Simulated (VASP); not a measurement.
A run of VASP 6.6.1 is set up as follows.

File INCAR:

```
PREC = Accurate ; ENCUT = 400
EDIFF = 1E-6 ; ISMEAR = 0
SIGMA = 0.05 ; LREAL = False
LASPH = True ; NELM = 120
ALGO = Normal ; ISIF = 2
LWAVE = False ; LCHARG = True
LDIPOL = True ; IDIPOL = 3
DIPOL = 0.5 0.5 0.407 ; GGA = PE
IVDW = 12 ; LELF = True
LVHAR = True ; LVACPOTAV = True
NBANDS = 33 ; GGA_COMPAT = False
NELMDL = -8
```

KPOINTS

```
Automatic mesh
0
Gamma
  9 9 1
```

POSCAR

```
ZrS2
1.0
    3.6492443529      0.0000000000      0.0000000000
   -1.8246221765      3.1603383142      0.0000000000
    0.0000000000      0.0000000000     23.3346160130
Zr S
2 4
Direct
    0.0000000000      0.0000000000      0.2553568484
    1.0000000000      1.0000000000      0.5577962801
    0.3333333333      0.6666666667      0.3178671551
    0.6666666667      0.3333333333      0.1928465417
    0.6666666667      0.3333333333      0.6203065868
    0.3333333333      0.6666666667      0.4952859734
```

Potentials or basis: VASP PAW PBE potentials, release 64 (Zr_sv, S).

Command:

```console
$ cat potpaw_PBE.64/Zr_sv/POTCAR potpaw_PBE.64/S/POTCAR > POTCAR
$ mpirun -np 1 vasp_std > vasp.out
```

**Question.** Predict the band gap on the k mesh.

**Answer.** 1.08 eV (least direct gap 1.68 eV).

**Question.** What does it give for the largest force?

**Answer.** 0.056 eV/Å.

**Question.** What does it give for the dispersion energy per atom?

**Answer.** -0.268 eV.

Forces on the atoms (eV/Å):
```
Zr   0.000  0.000  0.032
Zr   0.000  0.000 -0.032
S    0.000  0.000  0.056
S    0.000  0.000 -0.001
S    0.000  0.000  0.001
S    0.000  0.000 -0.056
```

Run time: the PBE+D3(BJ) single point behind this (6 atoms in its input) took 97 s on one MPI rank of Intel Xeon 8481C. The host was shared with other jobs, which can slow a run.
